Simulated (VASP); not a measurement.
# CaI (P6/mmm) in VASP: single point with PBE

Aim: the single point of CaI with PBE.

All numbers are computed with VASP 6.6.1; they aren't measurements. Logs are shortened: lines on timing, memory, paths and dates and some standing lists are left out, and cuts for length are marked.

## (1) The cell of the first run

Symmetry: P6/mmm, No. 191, hexagonal system. Conventional cell: a = 4.428 Å, b = 4.428 Å, c = 5.960 Å, α = 90.00°, β = 90.00°, γ = 120.00°. Within 3.9 Å of Ca (site symmetry 6/mmm) lie 2 I at 2.98 Å. Within 3.9 Å of I (site symmetry 6/mmm) lie 2 Ca at 2.98 Å.

## (2) Single point, PBE

The input, POSCAR:

```
CaI
1.0
    4.4277300478      0.0000000000      0.0000000000
   -2.2138650239      3.8345267025      0.0000000000
    0.0000000000      0.0000000000      5.9596644162
Ca I
1 1
Direct
    0.0000000000      0.0000000000      0.0000000000
    0.0000000000      0.0000000000      0.5000000000
```

The input, INCAR.step1:

```
PREC = Accurate ; ENCUT = 520
EDIFF = 1E-7 ; ISMEAR = 0
SIGMA = 0.1 ; LREAL = False
LASPH = True ; NELM = 100
ALGO = Normal ; ISIF = 2
LWAVE = False ; LCHARG = True
GGA = PE ; NBANDS = 16
```

The input, KPOINTS.step1:

```
Automatic mesh
0
Gamma
  15 15 10
```

The input, INCAR.step2:

```
PREC = Accurate ; ENCUT = 520
EDIFF = 1E-7 ; ISMEAR = -5
SIGMA = 0.1 ; LREAL = False
LASPH = True ; NELM = 100
ALGO = Normal ; ISIF = 2
LWAVE = False ; LCHARG = False
GGA = PE ; LORBIT = 11
NEDOS = 1001 ; ICHARG = 11
```

The input, KPOINTS.step2:

```
Automatic mesh
0
Gamma
  23 23 15
```

Potentials or basis: VASP PAW PBE potentials, release 64 (Ca_sv, I).

Launch:

```sh
> cat potpaw_PBE.64/Ca_sv/POTCAR potpaw_PBE.64/I/POTCAR > POTCAR
> cp INCAR.step1 INCAR
> cp KPOINTS.step1 KPOINTS
> mpirun -np 1 vasp_std > vasp.out
> cp INCAR.step2 INCAR
> cp KPOINTS.step2 KPOINTS
> mpirun -np 1 vasp_std > vasp.out
```

OUTCAR:

```text
PREC = Accurate
   ENCUT = 520
   EDIFF = 1E-7
   ISMEAR = -5
   LREAL = False
   LASPH = True
   NELM = 100
   ISIF = 2
   GGA = PE
   LORBIT = 11
   ICHARG = 11

 ion  position               nearest neighbor table
   1  0.000  0.000  0.000-   2 2.98   2 2.98
   2  0.000  0.000  0.500-   1 2.98   1 2.98

  LATTYP: Found a hexagonal cell.
 ALAT       =     4.4277300478
 C/A-ratio  =     1.3459863975

  Lattice vectors:

 A1 = (   4.4277300478,   0.0000000000,   0.0000000000)
 A2 = (  -2.2138650239,   3.8345267025,   0.0000000000)
 A3 = (   0.0000000000,   0.0000000000,   5.9596644162)

Analysis of symmetry for initial positions (statically):
=====================================================================
 Subroutine PRICEL returns:
 Original cell was already a primitive cell.

 Routine SETGRP: Setting up the symmetry group for a
 hexagonal supercell.

 Subroutine GETGRP returns: Found 24 space group operations
 (whereof 24 operations were pure point group operations)
 out of a pool of 24 trial point group operations.

The static configuration has the point symmetry D_6h.

Analysis of symmetry for dynamics (positions and initial velocities):
=====================================================================
 Subroutine PRICEL returns:
 Original cell was already a primitive cell.

 Routine SETGRP: Setting up the symmetry group for a
 hexagonal supercell.

 Subroutine GETGRP returns: Found 24 space group operations
 (whereof 24 operations were pure point group operations)
 out of a pool of 24 trial point group operations.

The dynamic configuration has the point symmetry D_6h.

 Subroutine INISYM returns: Found 24 space group operations
 (whereof 24 operations are pure point group operations),
 and found     1 'primitive' translations

----------------------------------------------------------------------------------------

                                     Primitive cell

  volume of cell :     101.1847

  direct lattice vectors                    reciprocal lattice vectors
     4.427730048  0.000000000  0.000000000     0.225849361  0.130394189  0.000000000
    -2.213865024  3.834526702  0.000000000     0.000000000  0.260788378  0.000000000
     0.000000000  0.000000000  5.959664416     0.000000000  0.000000000  0.167794683

  length of vectors
     4.427730048  4.427730048  5.959664416     0.260788378  0.260788378  0.167794683

  position of ions in fractional coordinates (direct lattice)
     0.000000000  0.000000000  0.000000000
     0.000000000  0.000000000  0.500000000

  ion indices of the primitive-cell ions
   primitive index   ion index
                 1           1
                 2           2

----------------------------------------------------------------------------------------

 KPOINTS: Automatic mesh

Automatic generation of k-mesh.
 Grid dimensions read from file:
 generate k-points for:   23   23   15

 Generating k-lattice:

  Cartesian coordinates                     Fractional coordinates (reciprocal lattice)
     0.009819537  0.005669313  0.000000000     0.043478261  0.000000000  0.000000000
     0.000000000  0.011338625  0.000000000     0.000000000  0.043478261  0.000000000
     0.000000000  0.000000000  0.011186312     0.000000000  0.000000000  0.066666667

  Length of vectors
     0.011338625  0.011338625  0.011186312

  Shift w.r.t. Gamma in fractional coordinates (k-lattice)
     0.000000000  0.000000000  0.000000000

 TETIRR: Found   7843 inequivalent tetrahedra from    47610

 Subroutine IBZKPT returns following result:
 ===========================================

 Found    448 irreducible k-points:

 Following reciprocal coordinates:
            Coordinates               Weight
  0.000000  0.000000  0.000000      1.000000
  0.043478  0.000000  0.000000      6.000000
  0.086957  0.000000  0.000000      6.000000
  0.130435  0.000000  0.000000      6.000000
  0.173913  0.000000  0.000000      6.000000
  0.217391  0.000000  0.000000      6.000000
[... 16 lines left out ...]
  0.478261  0.043478  0.000000      6.000000
  0.086957  0.086957  0.000000      6.000000
 [... further k-points ...]
   k-points           NKPTS =    448   k-points in BZ     NKDIM =    448   number of bands    NBANDS=     12
   number of dos      NEDOS =   1001   number of ions     NIONS =      2
   total plane-waves  NPLWV =  62208
   dimension x,y,z NGX =    36 NGY =   36 NGZ =   48
   dimension x,y,z NGXF=    72 NGYF=   72 NGZF=   96
   ions per type =               1   1
   NGX,Y,Z   is equivalent  to a cutoff of  13.52, 13.52, 13.39 a.u.
   NGXF,Y,Z  is equivalent  to a cutoff of  27.03, 27.03, 26.78 a.u.
 SYSTEM =  unknown system
   PREC   = accura    normal or accurate (medium, high low for compatibility)
   ISTART =      0    job   : 0-new  1-cont  2-samecut
   ICHARG =     11    charge: 1-file 2-atom 10-const
   ISPIN  =      1    spin polarized calculation?
   LNONCOLLINEAR =      F non collinear calculations
   LSORBIT =      F    spin-orbit coupling
   LASPH  =      T    aspherical Exc in radial PAW
   ENCUT  =  520.0 eV  38.22 Ry    6.18 a.u.   8.23  8.23 11.08*2*pi/ulx,y,z
   NELM   =    100;   NELMIN=  2; NELMDL=  0     # of ELM steps
   EDIFF  = 0.1E-06   stopping-criterion for ELM
   LREAL  =      F    real-space projection
   EDIFFG = 0.1E-05   stopping-criterion for IOM
   NSW    =      0    number of steps for IOM
   IBRION =     -1    ionic relax: 0-MD 1-quasi-New 2-CG
   NFREE  =      0    steps in history (QN), initial steepest desc. (CG)
   ISIF   =      2    stress and relaxation
   ISYM   =      2    0-nonsym 1-usesym 2-fastsym
   POTIM  = 0.5000    time-step for ionic-motion
   TEBEG  =    0.0;   TEEND  =   0.0 temperature during run
   PSTRESS=    0.0 pullay stress
   NELECT =      17.0000    total number of electrons
   NUPDOWN=      -1.0000    fix difference up-down
   EMIN   =  10.00;   EMAX   =-10.00  energy-range for DOS
   EFERMI =   0.00;   METHOD = LEGACY
   ISMEAR =    -5;   SIGMA  =   0.10  broadening in eV -4-tet -1-fermi 0-gaus
   EFERMI_NEDOS =   21; number of points for ismear=-14 and -15
   IALGO  =     38    algorithm
   IMIX   =      4    mixing-type and parameters
     AMIX     =   0.40;   BMIX     =  1.00
     AMIX_MAG =   1.60;   BMIX_MAG =  1.00
  volume/ion in A,a.u.               =      50.59       341.41
  Fermi-wavevector in a.u.,A,eV,Ry     =   0.903343  1.707072 11.102754  0.816029
  Thomas-Fermi vector in A             =   2.026657
   LORBIT       =     11    0 simple, 1 ext, 2 COOP (PROOUT), +10 PAW based schemes
   GGA     = PE    functional components
   LHFCALC =     F    Hartree Fock is set to
   AEXX    =    0.0000 exact exchange contribution
   IVDW    =     0    specifies the selected vdW correction
   LEPSILON=     F    determine dielectric tensor
   LRPA    =     F    only Hartree local field effects (RPA)
 non-spin polarized calculation
 Fermi weights with tetrahedron method with Bloechl corrections
  energy-cutoff  :      520.00
  volume of cell :      101.18
 maximum number of plane-waves:      2748
 NGX is ok and might be reduce to    36

 number of electron      16.9999997 magnetization

 Free energy of the ion-electron system (eV)
  ---------------------------------------------------
  ext. energy  EPLUGINS =         0.00000000
  ---------------------------------------------------
  free energy    TOTEN  =        -4.88231980 eV

  energy without entropy =       -4.88231980  energy(sigma->0) =       -4.88231980

 E-fermi :   2.0592     XC(G=0):  -7.0907

 val. band max:        2.0563521379   @ k =   0.3478   0.0435   0.1333
 cond. band min:       2.0609198939   @ k =   0.3478   0.0435   0.2000
 fundamental gap:      0.0045677560
 Fermi energy:         2.0591709338

 k-point     1 :       0.0000    0.0000    0.0000
  band No.  band energies     occupation
      1     -40.5139      2.00000
      2     -21.5375      2.00000
      3     -21.5375      2.00000
      4     -21.4234      2.00000
      5     -11.0953      2.00000
      6      -1.7028      2.00000
      7       0.1761      2.00000
      8       0.1761      2.00000
      9       0.3909      2.00000
     10       4.0253      0.00000
     11       4.0254      0.00000
     12       4.5212      0.00000

 k-point     2 :       0.0435    0.0000    0.0000
  band No.  band energies     occupation
      1     -40.5139      2.00000
      2     -21.5379      2.00000
      3     -21.5376      2.00000
      4     -21.4234      2.00000
      5     -11.0915      2.00000
      6      -1.6963      2.00000
      7       0.0763      2.00000
      8       0.1677      2.00000
      9       0.4782      2.00000
     10       4.0056      0.00000
     11       4.0408      0.00000
     12       4.4891      0.00000

 k-point     3 :       0.0870    0.0000    0.0000
  band No.  band energies     occupation
      1     -40.5138      2.00000
      2     -21.5393      2.00000
      3     -21.5379      2.00000
      4     -21.4232      2.00000
      5     -11.0803      2.00000
      6      -1.6770      2.00000
      7      -0.1039      2.00000
      8       0.1435      2.00000
      9       0.6256      2.00000
     10       3.9493      0.00000
     11       4.0866      0.00000
     12       4.4079      0.00000

 k-point     4 :       0.1304    0.0000    0.0000
  band No.  band energies     occupation
      1     -40.5137      2.00000
      2     -21.5414      2.00000
      3     -21.5385      2.00000
      4     -21.4229      2.00000
      5     -11.0624      2.00000
      6      -1.6460      2.00000
      7      -0.3121      2.00000
      8       0.1059      2.00000
      9       0.7923      2.00000
     10       3.8642      0.00000
     11       4.1608      0.00000
     12       4.2614      0.00000

 k-point     5 :       0.1739    0.0000    0.0000
  band No.  band energies     occupation
      1     -40.5135      2.00000
      2     -21.5442      2.00000
      3     -21.5392      2.00000
      4     -21.4226      2.00000
      5     -11.0389      2.00000
      6      -1.6047      2.00000
      7      -0.5349      2.00000
      8       0.0584      2.00000
      9       0.9798      2.00000
     10       3.7618      0.00000
     11       4.0964      0.00000
     12       4.2603      0.00000
[... 228 lines left out ...]
      1     -40.5126      2.00000
      2     -21.5604      2.00000
      3     -21.5436      2.00000
      4     -21.4206      2.00000
      5     -10.8932      2.00000
      6      -1.5222      2.00000
      7      -1.3297      2.00000
      8      -0.2277      2.00000
      9       2.2152     -0.04915
     10       3.2675      0.00000
     11       3.4698      0.00000
     12       4.2818      0.00000

 k-point    22 :       0.4348    0.0435    0.0000
  band No.  band energies     occupation
      1     -40.5125      2.00000
      2     -21.5617      2.00000
      3     -21.5440      2.00000
      4     -21.4205      2.00000
      5     -10.8809      2.00000
      6      -1.5908      2.00000
      7      -1.3047      2.00000
      8      -0.2486      2.00000
      9       2.3265      0.00000
     10       3.2051      0.00000
     11       3.5425      0.00000
     12       4.2686      0.00000

 k-point    23 :       0.4783    0.0435    0.0000
  band No.  band energies     occupation
      1     -40.5125      2.00000
      2     -21.5621      2.00000
      3     -21.5441      2.00000
      4     -21.4204      2.00000
      5     -10.8767      2.00000
      6      -1.6139      2.00000
      7      -1.2960      2.00000
      8      -0.2556      2.00000
      9       2.3627      0.00000
     10       3.1839      0.00000
     11       3.5824      0.00000
     12       4.2641      0.00000

 k-point    24 :       0.0870    0.0870    0.0000
  band No.  band energies     occupation
      1     -40.5136      2.00000
      2     -21.5426      2.00000
      3     -21.5389      2.00000
      4     -21.4228      2.00000
      5     -11.0521      2.00000
      6      -1.6279      2.00000
      7      -0.4063      2.00000
      8       0.0721      2.00000
      9       0.8801      2.00000
     10       3.8173      0.00000
     11       4.1987      0.00000
     12       4.2057      0.00000

 [... further k-points ...]

------------------------ aborting loop because EDIFF is reached ----------------------------------------

  FORCE on cell =-STRESS in cart. coord.  units (eV):
  Direction    XX          YY          ZZ          XY          YZ          ZX
  --------------------------------------------------------------------------------------
  -------------------------------------------------------------------------------------
  Total       -0.0003719     -0.0003719      0.0609254      0.0000000     -0.0000000      0.0000000
  in kB       -0.0058895     -0.0058895      0.9647038      0.0000000     -0.0000000      0.0000000
  external PRESSURE =       0.3176416 kB  Pullay stress =       0.0000000 kB

 VOLUME and BASIS-vectors are now :
 -----------------------------------------------------------------------------
  energy-cutoff  :      520.00
  volume of cell :      101.18
      direct lattice vectors                 reciprocal lattice vectors
     4.427730048  0.000000000  0.000000000     0.225849361  0.130394189  0.000000000
    -2.213865024  3.834526702  0.000000000     0.000000000  0.260788378  0.000000000
     0.000000000  0.000000000  5.959664416     0.000000000  0.000000000  0.167794683

 POSITION                                       TOTAL-FORCE (eV/Angst)
 -----------------------------------------------------------------------------------
      0.00000      0.00000      0.00000         0.000000      0.000000      0.000000
      0.00000      0.00000      2.97983        -0.000000      0.000000      0.000000
 -----------------------------------------------------------------------------------
    total drift:                                0.000000      0.000000     -0.000000

  FREE ENERGIE OF THE ION-ELECTRON SYSTEM (eV)
  ---------------------------------------------------
  free  energy   TOTEN  =        -4.8823198000 eV

  energy  without entropy=       -4.8823198000  energy(sigma->0) =       -4.88231980

 total charge

# of ion       s       p       d       tot
------------------------------------------
    1        2.060   5.826   0.195   8.080
    2        1.500   2.843   0.004   4.347
--------------------------------------------------
tot          3.560   8.669   0.198  12.428
```

Run time: 4 min. Hardware: 1 thread of AMD EPYC 9R45 (Zen 5), shared host; peak memory 0.72 GiB.

What came out:

* Valence electrons inside the program's atomic spheres: Ca 8.08; I 4.35

Levels at points of the mesh, in eV from the Fermi level:
```csv
k point,band 5,band 6,band 7,band 8,band 9,band 10,band 11,band 12
"(0.00, 0.00, 0.00)",-13.15,-3.76,-1.88,-1.88,-1.67,1.97,1.97,2.46
```

Caveat: spin-orbit coupling is left out, which moves the levels of the heavy elements; an odd number of electrons without spin polarisation forces a metal; a magnetic or distorted state may lie lower.
